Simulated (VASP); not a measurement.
Input of a VASP 6.6.1 run:

The input INCAR:

```
ALGO = Normal
EDIFF = 1E-6
ENCUT = 600
GGA = PE
GGA_COMPAT = F
ISIF = 2
ISMEAR = 0
LASPH = T
LCHARG = F
LREAL = F
LWAVE = F
NBANDS = 21
NELM = 120
PREC = Accurate
SIGMA = 0.2
```

File KPOINTS:

```
k-points
0
Gamma
  4 4 2
```

Contents of POSCAR:

```
BeTe4
1.0
    3.2659430095     -2.6268901036     -0.3741230942
    3.2659430095      2.6268901036     -0.3741230942
   -1.1021287661      0.0000000000      8.7643477398
Be Te
1 4
Direct
   -0.0208676784      0.0208676784      0.0000000000
    0.0141709009      0.4536478717      0.8492588717
    0.5463521283     -0.0141709009      0.1507411283
    0.5784771717      0.8021325226      0.6039238828
    0.1978674774      0.4215228283      0.3960761172
```

Potentials or basis: VASP PAW PBE potentials, release 64 (Be, Te).

The run is started by

```console
$ cat potpaw_PBE.64/Be/POTCAR potpaw_PBE.64/Te/POTCAR > POTCAR
$ mpirun -np 1 vasp_std > vasp.out
```

**Question.** What does it give for the largest force?

**Answer.** 0.045 eV/Å.

**Question.** Predict the band gap on the k mesh.

**Answer.** 0.20 eV (least direct gap 0.86 eV).

**Question.** What does it give for the pressure?

**Answer.** 0.2 GPa.

Forces in eV/Å, atoms in the order of the input:
```
Be   0.000 -0.023  0.000
Te   0.032  0.000  0.032
Te  -0.032  0.000 -0.032
Te   0.008  0.011 -0.019
Te  -0.008  0.011  0.019
```

Caveat: spin-orbit coupling is left out, which moves the levels of the heavy elements. A k mesh can miss the band edges.

Timing: the PBE single point behind this (5 atoms in its input) took 51 s of wall time on one MPI rank of Intel Xeon 8481C. The host was shared with other jobs.
